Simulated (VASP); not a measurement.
# Cd15S16 (a cell with a defect) in VASP: single point with PBE

Aim: the single point of Cd15S16 (a cell with a defect) with PBE.

Everything below comes from runs of VASP 6.6.1. Logs are shortened: lines on timing, memory, paths and dates and some standing lists are left out, and cuts for length are marked.

## 1. The cell of the first run

The cell holds a defect, 31 atoms: a = 8.328 Å, b = 8.328 Å, c = 13.535 Å, α = 90.00°, β = 90.00°, γ = 120.00°.

## 2. Single point, PBE, collinear spin

INCAR reads:

```
SYSTEM = Cd15S16
PREC = Accurate
ENCUT = 400
EDIFF = 1E-6
ISMEAR = -1
SIGMA = 0.01
LREAL = Auto
LASPH = .True.
NELM = 200
ALGO = Normal
ISIF = 2
LWAVE = .False.
LCHARG = .False.
ISPIN = 2
MAGMOM = 0 0 0 0.01 0 0 0 0 0 0 0 0 0 0 0.01 0.24 0 0 0.01 0.09 0 0 0 0.4 0.01 0 0.01 0.02 0 0 0
LORBIT = 11
NUPDOWN = 1.0
GGA = PE
NBANDS = 163
NELECT = 277.0
GGA_COMPAT = .False.
```

KPOINTS reads:

```
Automatic mesh
0
Gamma
  1 1 1
  0 0 0
```

POSCAR reads:

```
Cd15S16
1.0
    8.3277842500     -0.0000000600      0.0000000000
   -4.1638920700      7.2120727400      0.0000000000
    0.0000000000      0.0000000000     13.5350132800
Cd S
15 16
Direct
    0.3056041398      0.1543595106      0.2439473779
    0.1768322339      0.3493245425     -0.0168330090
    0.3554456974      0.1773569219      0.7501117871
    0.2519510892      0.4719801280      0.5335863254
    0.3482727114      0.6843301779      0.2450013850
    0.1367523153      0.8180382008      0.0024866618
    0.3579949081      0.7125970864      0.7604642705
    0.1381785011      0.8345316562      0.5028399943
    0.8568179653      0.1513843649      0.2443911898
    0.6511106663      0.2940520868      0.0129524069
    0.8272790547      0.1793796453      0.7462834200
    0.8183032190      0.6264131286      0.2724883178
    0.6889615946      0.8195703585     -0.0001417804
    0.8118755363      0.6191695799      0.7389735638
    0.7124310456      0.8372676289      0.5032345266
    0.2129795220      0.1642145130      0.4286023870
    0.1826549712      0.3580131682      0.1701187101
    0.3218915853      0.1533437140      0.9365588890
    0.1875549215      0.3679749369      0.7073064357
    0.3899890129      0.7652173269      0.4299589428
    0.1403384242      0.8157147356      0.1890292937
    0.3516073439      0.6969465232      0.9448612081
    0.1570053245      0.8362143903      0.6878604998
    0.9595414427      0.1631041588      0.4284903812
    0.6477994767      0.2851674010      0.2015539951
    0.8378184980      0.1541799550      0.9329207692
    0.6510312918      0.3026116233      0.6517453524
    0.8054806480      0.5990268268      0.4557104505
    0.6861791365      0.8144458955      0.1864884761
    0.8118069114      0.6155889172      0.9277607447
    0.6836079552      0.8360890493      0.6877732447
```

Potentials or basis: VASP PAW PBE potentials, release 64 (Cd, S).

Launch:

```sh
cat potpaw_PBE.64/Cd/POTCAR potpaw_PBE.64/S/POTCAR > POTCAR
mpirun -np 1 vasp_gam > vasp.out
```

OUTCAR:

```text
SYSTEM = Cd15S16
   PREC = Accurate
   ENCUT = 400
   EDIFF = 1E-6
   ISMEAR = -1
   LREAL = Auto
   LASPH = .True.
   NELM = 200
   ISIF = 2
   ISPIN = 2
   LORBIT = 11
   NUPDOWN = 1.0
   GGA = PE
   NELECT = 277.0

 ion  position               nearest neighbor table
   1  0.306  0.154  0.244-  21 2.55  25 2.56  17 2.58  16 2.63   9 3.73
   2  0.177  0.349  0.983-  17 2.53  26 2.55  18 2.55  22 2.56
   3  0.355  0.177  0.750-  27 2.52  18 2.54  23 2.61  19 2.65  14 3.74
   4  0.252  0.472  0.534-  19 2.47  20 2.54  16 2.80  24 2.88   7 3.53  15 3.53   8 3.61
   5  0.348  0.684  0.245-  17 2.56  20 2.57  21 2.58  29 2.58
   6  0.137  0.818  0.002-  21 2.53  30 2.57  22 2.58  18 2.58  13 3.74
   7  0.358  0.713  0.760-  22 2.50  23 2.56  31 2.57  19 2.59   4 3.53
   8  0.138  0.835  0.503-  23 2.51  28 2.55  20 2.63  16 2.69  15 3.56   4 3.61
   9  0.857  0.151  0.244-  29 2.55  25 2.56  17 2.58  24 2.62   1 3.73
  10  0.651  0.294  0.013-  25 2.55  30 2.59  18 2.60  26 2.60
  11  0.827  0.179  0.746-  27 2.52  26 2.54  31 2.61  19 2.65  14 3.73
  12  0.818  0.626  0.272-  28 2.49  21 2.59  29 2.60  25 2.64
  13  0.689  0.820  1.000-  29 2.53  22 2.57  30 2.57  26 2.58   6 3.74
  14  0.812  0.619  0.739-  30 2.56  27 2.57  23 2.61  31 2.61  11 3.73   3 3.74
  15  0.712  0.837  0.503-  31 2.51  28 2.55  20 2.63  24 2.65   4 3.53   8 3.56
  16  0.213  0.164  0.429-  24 2.11   1 2.63   8 2.69   4 2.80
  17  0.183  0.358  0.170-   2 2.53   5 2.56   1 2.58   9 2.58
  18  0.322  0.153  0.937-   3 2.54   2 2.55   6 2.58  10 2.60
  19  0.188  0.368  0.707-   4 2.47   7 2.59   3 2.65  11 2.65
  20  0.390  0.765  0.430-   4 2.54   5 2.57   8 2.63  15 2.63
  21  0.140  0.816  0.189-   6 2.53   1 2.55   5 2.58  12 2.59
  22  0.352  0.697  0.945-   7 2.50   2 2.56  13 2.57   6 2.58
  23  0.157  0.836  0.688-   8 2.51   7 2.56  14 2.61   3 2.61
  24  0.960  0.163  0.428-  16 2.11   9 2.62  15 2.65   4 2.88
  25  0.648  0.285  0.202-  10 2.55   1 2.56   9 2.56  12 2.64
  26  0.838  0.154  0.933-  11 2.54   2 2.55  13 2.58  10 2.60
  27  0.651  0.303  0.652-  11 2.52   3 2.52  14 2.57
  28  0.805  0.599  0.456-  12 2.49  15 2.55   8 2.55
  29  0.686  0.814  0.186-  13 2.53   9 2.55   5 2.58  12 2.60
  30  0.812  0.616  0.928-  14 2.56  13 2.57   6 2.57  10 2.59
  31  0.684  0.836  0.688-  15 2.51   7 2.57  11 2.61  14 2.61

  LATTYP: Found a hexagonal cell.
 ALAT       =     8.3277842500
 C/A-ratio  =     1.6252838539

  Lattice vectors:

 A1 = (   8.3277842500,  -0.0000000600,   0.0000000000)
 A2 = (  -4.1638920700,   7.2120727400,   0.0000000000)
 A3 = (   0.0000000000,   0.0000000000,  13.5350132800)

Analysis of symmetry for initial positions (statically):
=====================================================================
 Subroutine PRICEL returns:
 Original cell was already a primitive cell.

 Routine SETGRP: Setting up the symmetry group for a
 hexagonal supercell.

 Subroutine GETGRP returns: Found  1 space group operations
 (whereof  1 operations were pure point group operations)
 out of a pool of 24 trial point group operations.

The static configuration has the point symmetry C_1 .

Analysis of symmetry for dynamics (positions and initial velocities):
=====================================================================
 Subroutine PRICEL returns:
 Original cell was already a primitive cell.

 Routine SETGRP: Setting up the symmetry group for a
 hexagonal supercell.

 Subroutine GETGRP returns: Found  1 space group operations
 (whereof  1 operations were pure point group operations)
 out of a pool of 24 trial point group operations.

The dynamic configuration has the point symmetry C_1 .

Analysis of structural, dynamic, and magnetic symmetry:
=====================================================================
 Subroutine PRICEL returns:
 Original cell was already a primitive cell.

 Routine SETGRP: Setting up the symmetry group for a
 hexagonal supercell.

 Subroutine GETGRP returns: Found  1 space group operations
 (whereof  1 operations were pure point group operations)
 out of a pool of 24 trial point group operations.

The overall configuration has the point symmetry C_1 .

 Subroutine INISYM returns: Found  1 space group operations
 (whereof  1 operations are pure point group operations),
 and found     1 'primitive' translations

----------------------------------------------------------------------------------------

                                     Primitive cell

  volume of cell :     812.9208

  direct lattice vectors                    reciprocal lattice vectors
     8.327784250 -0.000000060  0.000000000     0.120079961  0.069328196  0.000000000
[... 114 lines left out ...]
   ISPIN  =      2    spin polarized calculation?
   LNONCOLLINEAR =      F non collinear calculations
   LSORBIT =      F    spin-orbit coupling
   LASPH  =      T    aspherical Exc in radial PAW
   ENCUT  =  400.0 eV  29.40 Ry    5.42 a.u.  13.58 13.58 22.07*2*pi/ulx,y,z
   NELM   =    200;   NELMIN=  2; NELMDL= -5     # of ELM steps
   EDIFF  = 0.1E-05   stopping-criterion for ELM
   LREAL  =      T    real-space projection
   EDIFFG = 0.1E-04   stopping-criterion for IOM
   NSW    =      0    number of steps for IOM
   IBRION =     -1    ionic relax: 0-MD 1-quasi-New 2-CG
   NFREE  =      0    steps in history (QN), initial steepest desc. (CG)
   ISIF   =      2    stress and relaxation
   ISYM   =      2    0-nonsym 1-usesym 2-fastsym
   POTIM  = 0.5000    time-step for ionic-motion
   TEBEG  =    0.0;   TEEND  =   0.0 temperature during run
   PSTRESS=    0.0 pullay stress
   NELECT =     277.0000    total number of electrons
   NUPDOWN=       1.0000    fix difference up-down
   EMIN   =  10.00;   EMAX   =-10.00  energy-range for DOS
   EFERMI =   0.00;   METHOD = LEGACY
   ISMEAR =    -1;   SIGMA  =   0.01  broadening in eV -4-tet -1-fermi 0-gaus
   EFERMI_NEDOS =   21; number of points for ismear=-14 and -15
   IALGO  =     38    algorithm
   IMIX   =      4    mixing-type and parameters
     AMIX     =   0.40;   BMIX     =  1.00
     AMIX_MAG =   1.60;   BMIX_MAG =  1.00
  volume/ion in A,a.u.               =      26.22       176.96
  Fermi-wavevector in a.u.,A,eV,Ry     =   1.143454  2.160815 17.789439  1.307487
  Thomas-Fermi vector in A             =   2.280149
   LORBIT       =     11    0 simple, 1 ext, 2 COOP (PROOUT), +10 PAW based schemes
   GGA     = PE    functional components
   LHFCALC =     F    Hartree Fock is set to
   AEXX    =    0.0000 exact exchange contribution
   IVDW    =     0    specifies the selected vdW correction
   LEPSILON=     F    determine dielectric tensor
   LRPA    =     F    only Hartree local field effects (RPA)
 spin polarized calculation
  energy-cutoff  :      400.00
  volume of cell :      812.92
 maximum number of plane-waves:      7370
 NGX is ok and might be reduce to    54
   NGX = 27   NGY = 27   NGZ = 45

 number of electron     277.0000047 magnetization       0.9998050

 Free energy of the ion-electron system (eV)
  ---------------------------------------------------
  ext. energy  EPLUGINS =         0.00000000
  ---------------------------------------------------
  free energy    TOTEN  =       -86.40872912 eV

  energy without entropy =      -86.40872912  energy(sigma->0) =      -86.40872912

 E-fermi :   1.3990     XC(G=0):  -8.8696

 val. band max:        2.0922619186   @ k =   0.0000   0.0000   0.0000
 cond. band min:       2.1597093259   @ k =   0.0000   0.0000   0.0000
 fundamental gap:      0.0674474073
 Fermi energy:         2.3574070116

 spin component 1

 k-point     1 :       0.0000    0.0000    0.0000
  band No.  band energies     occupation
      1     -13.3768      1.00000
      2     -11.1089      1.00000
      3     -10.9683      1.00000
      4     -10.8484      1.00000
      5     -10.7134      1.00000
      6     -10.6712      1.00000
[... 142 lines left out ...]
    149       4.4477      0.00000
    150       4.6010      0.00000
 Fermi energy:         1.3990179266

 spin component 2

 k-point     1 :       0.0000    0.0000    0.0000
  band No.  band energies     occupation
      1     -13.3694      1.00000
      2     -11.0797      1.00000
      3     -10.9433      1.00000
      4     -10.8291      1.00000
      5     -10.6957      1.00000
      6     -10.6532      1.00000
[... 142 lines left out ...]
    149       4.4908      0.00000
    150       4.6441      0.00000
 [bands above 150 left out]

------------------------ aborting loop because EDIFF is reached ----------------------------------------

  FORCE on cell =-STRESS in cart. coord.  units (eV):
  Direction    XX          YY          ZZ          XY          YZ          ZX
  --------------------------------------------------------------------------------------
  -------------------------------------------------------------------------------------
  Total       17.6179197     19.1662346     11.4314988      0.0986173      0.8756839     -0.0413673
  in kB       34.7229776     37.7745357     22.5302241      0.1943638      1.7258764     -0.0815304
  external PRESSURE =      31.6759125 kB  Pullay stress =       0.0000000 kB

 VOLUME and BASIS-vectors are now :
 -----------------------------------------------------------------------------
  energy-cutoff  :      400.00
  volume of cell :      812.92
      direct lattice vectors                 reciprocal lattice vectors
     8.327784250 -0.000000060  0.000000000     0.120079961  0.069328196  0.000000000
    -4.163892070  7.212072740  0.000000000     0.000000001  0.138656395  0.000000000
     0.000000000  0.000000000 13.535013280     0.000000000  0.000000000  0.073882454

 POSITION                                       TOTAL-FORCE (eV/Angst)
 -----------------------------------------------------------------------------------
      1.90227      1.11325      3.30183         0.028754      0.014802      0.041796
      0.01807      2.51935     13.30718         0.003295     -0.015417      0.028055
      2.22158      1.27911     10.15277         0.004382      0.002865     -0.013278
      0.13292      3.40395      7.22210        -0.011338     -0.169753     -0.083026
      0.05086      4.93544      3.31610        -0.002946     -0.020472      0.016993
     -2.26738      5.89975      0.03366         0.023506      0.017847     -0.007793
[... 23 lines left out ...]
      4.19731      4.43967     12.55725         0.000610      0.053190      0.007043
      2.21156      6.02993      9.30902        -0.007515      0.001263      0.015016
 -----------------------------------------------------------------------------------
    total drift:                                0.001402      0.003894      0.004939

  FREE ENERGIE OF THE ION-ELECTRON SYSTEM (eV)
  ---------------------------------------------------
  free  energy   TOTEN  =       -86.4087291157 eV

  energy  without entropy=      -86.4087291157  energy(sigma->0) =      -86.40872912

 total charge

# of ion       s       p       d       tot
------------------------------------------
    1        0.418   0.296   9.561  10.275
    2        0.407   0.317   9.567  10.291
    3        0.423   0.295   9.561  10.280
    4        0.467   0.237   9.552  10.257
    5        0.413   0.295   9.564  10.271
    6        0.416   0.302   9.564  10.282
[... 23 lines left out ...]
   30        1.319   2.422   0.000   3.741
   31        1.316   2.430   0.000   3.747
--------------------------------------------------
tot         27.558  42.838 143.426 213.822

 magnetization (x)

# of ion       s       p       d       tot
------------------------------------------
    1        0.020   0.001  -0.001   0.020
    2        0.015   0.000  -0.000   0.015
    3        0.011   0.001  -0.000   0.012
    4        0.025   0.000   0.004   0.030
    5        0.020   0.000  -0.001   0.020
    6        0.016   0.000  -0.001   0.016
[... 23 lines left out ...]
   30        0.012   0.003   0.000   0.015
   31        0.011  -0.001   0.000   0.010
--------------------------------------------------
tot          0.427   0.071  -0.001   0.497
```

It took 10 min on 1 thread of Oxide Virtual Turin-like, shared host; peak memory 0.71 GiB.

What came out:

```yaml
Free_energy: -86.4087 eV
Largest_force: 0.189 eV/Å
Net_moment: 1.00 μB per cell
Site_moments: Cd +0.02, +0.01, +0.03 (each value once); S +0.01, +0.02, +0.03 (each value once) μB
Valence_electrons_inside_the_program's_atomic_spheres: Cd 10.28, 10.29, 10.26, 10.27, 10.30 (each value once); S 3.67, 3.75, 3.73, 3.71, 3.69, 3.74 (each value once)
```

Forces on the atoms (eV/Å):
```
Cd   0.029  0.015  0.042
Cd   0.003 -0.015  0.028
Cd   0.004  0.003 -0.013
Cd  -0.011 -0.170 -0.083
Cd  -0.003 -0.020  0.017
Cd   0.024  0.018 -0.008
Cd   0.002 -0.047 -0.028
Cd   0.039  0.009 -0.015
Cd  -0.031  0.017  0.040
Cd   0.002  0.041 -0.010
Cd   0.003  0.001 -0.007
Cd   0.000  0.040 -0.028
Cd  -0.020  0.016 -0.002
Cd   0.004  0.022  0.008
Cd  -0.047  0.007 -0.015
S    0.065  0.012  0.041
S    0.001 -0.027  0.036
S    0.016  0.013 -0.007
S   -0.001 -0.063 -0.016
S   -0.007 -0.090  0.009
S    0.024  0.016 -0.003
S    0.002 -0.029 -0.005
S    0.013  0.003  0.014
S   -0.066  0.014  0.042
S    0.000  0.059 -0.016
S   -0.012  0.011  0.000
S    0.007  0.038 -0.036
S   -0.002  0.036 -0.010
S   -0.028  0.017  0.002
S    0.001  0.053  0.007
S   -0.008  0.001  0.015
```

Caveat: the k points lie up to 0.87 Å⁻¹ apart, too coarse for converged energies, forces and pressures; the cell carries a net charge on a neutralising background, which shifts energy and pressure; the cell is charged against a uniform background, so pressure and absolute levels hang on convention; the total moment is fixed, so each spin has its own Fermi level and the state may be an excited one.
